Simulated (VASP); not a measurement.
Wanted: the native input for a VASP 6.6.1 run.

- Task: single point
- Functional: PBE
- Potentials or basis: VASP PAW PBE potentials, release 64 (Tl_d, F)
- Cutoff: 600 eV
- k mesh: 6 × 4 × 4
- Occupations: gaussian, width 0.1 eV
- Spin: no spin polarisation
- Dipole correction: no
- Further INCAR settings: ALGO = Normal; EDIFF = 1e-06; NBANDS = 24

The structure of Tl2F lies in POSCAR:

```
Tl2F
1.0
    3.3522856231      0.0000000000      0.0000000000
    0.0463308883      4.8088074825      0.0000000000
    0.1422325452      0.0249093018      4.8890582167
Tl F
2 1
Direct
    0.3452629743      0.4995307480      0.0040025409
    0.6637112419      0.9995660482      0.5022013142
    0.9910257838      0.0009032038      0.9937961446
```

One way to write it, as run:

INCAR

```
  PREC = Accurate
  ENCUT = 600
  EDIFF = 1E-6
  ISMEAR = 0
  SIGMA = 0.1
  LREAL = False
  LASPH = True
  NELM = 120
  ALGO = Normal
  ISIF = 2
  LWAVE = False
  LCHARG = False
  GGA = PE
  NBANDS = 24
  GGA_COMPAT = False
```

KPOINTS

```
Automatic mesh
0
Gamma
  6 4 4
```

Potentials or basis: VASP PAW PBE potentials, release 64 (Tl_d, F).

Run with:

```sh
$ cat potpaw_PBE.64/Tl_d/POTCAR potpaw_PBE.64/F/POTCAR > POTCAR
$ mpirun -np 1 vasp_std > vasp.out
```

It gave:

| Property | Result |
| --- | --- |
| Pressure | -0.1 GPa |
| Largest force | 0.013 eV/Å |
| Band gap on the k mesh | zero (an odd number of electrons rules out a gap without spin polarisation) |

Caveat: spin-orbit coupling is left out, which moves the levels of the heavy elements.

Wall time 2.1 min on 1 thread of Intel Xeon 8481C, with other jobs on the host, peak memory 0.26 GiB.
